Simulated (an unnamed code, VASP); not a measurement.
## Mn in VASP and in the unnamed code

Contents of INCAR:

```
SYSTEM = Mn
ALGO = Normal
EDIFF = 1E-6
ENCUT = 520
GGA = PS
ISIF = 2
ISMEAR = -1
ISPIN = 2
LASPH = .True.
LCHARG = .False.
LMAXMIX = 4
LORBIT = 11
LREAL = .False.
LWAVE = .False.
MAGMOM = 1.516 -1.516
NBANDS = 24
NELM = 150
PREC = Accurate
SIGMA = 0.05
```

KPOINTS

```
k-points
0
Gamma
  12 12 12
  0 0 0
```

File POSCAR:

```
Mn
1.0
    0.0000000000      2.4540206009      2.4540206009
    2.4540206009      0.0000000000      2.4540206009
    2.4540206009      2.4540206009      0.0000000000
Mn
2
Direct
    0.1250000000      0.1250000000      0.1250000000
    0.8750000000      0.8750000000      0.8750000000
```

Input for the unnamed code:

```yaml
crystal:
  lattice:
    - [0.0, 2.4540206009, 2.4540206009]
    - [2.4540206009, 0.0, 2.4540206009]
    - [2.4540206009, 2.4540206009, 0.0]
  atoms:
    - { symbol: Mn, position: [0.125, 0.125, 0.125], spin: 1.516 }
    - { symbol: Mn, position: [0.875, 0.875, 0.875], spin: -1.516 }
hamiltonian:
  xc: pbesol
  pseudopotentials:
    kind: paw
    paw:
      Mn: "pseudopotentials/Mn.paw"
basis:
  ecutwfc: 420
  fft_grid_basis: typed
kpoints:
  mp_grid: { grid: [12, 12, 12], shift: [0, 0, 0] }
magnetization:
  spin_polarized: true
scf:
  occupations: { method: fermi_dirac, width: 0.05 }
  lower_state_search: "off"
output:
  stress: true
  write_density: true
  write_potential: true
  elf: true
  volumetric_format: npy
```

Alike in both runs: task single point; functional PBEsol; k mesh 12 × 12 × 12; occupations fermi-dirac, width 0.05 eV; collinear spin.

|  | VASP | unnamed code |
| --- | --- | --- |
| version | VASP 6.6.1 | unnamed code |
| potentials or method | VASP PAW PBE potentials, release 64 (Mn_pv) | plane waves (420 eV) with PAW, scalar-relativistic |
| plane-wave cutoff (eV) | 520 | 420 |
| valence electrons in the cell | 26 | 30 |

|  | VASP | unnamed code | unnamed code less VASP |
| --- | --- | --- | --- |
| pressure (GPa) | 4.6 | 3.8 | -0.74 |
| net moment per atom (μB) | 0.00 | 0.00 | 0.000 |
| size of the moment on the site where the two differ most (μB) | 1.41 | 1.27 | -0.136 |

VASP's potentials were made for PBE, not for PBEsol, and the unnamed code warns of the same on its side. Site moments also hang on the region over which each program counts them. The functional is the same, so the differences come from potentials, cutoffs and numerics. VASP's potentials hold 26 valence electrons a cell and the unnamed code's 30, so a difference there can come from the potentials and not from the codes.
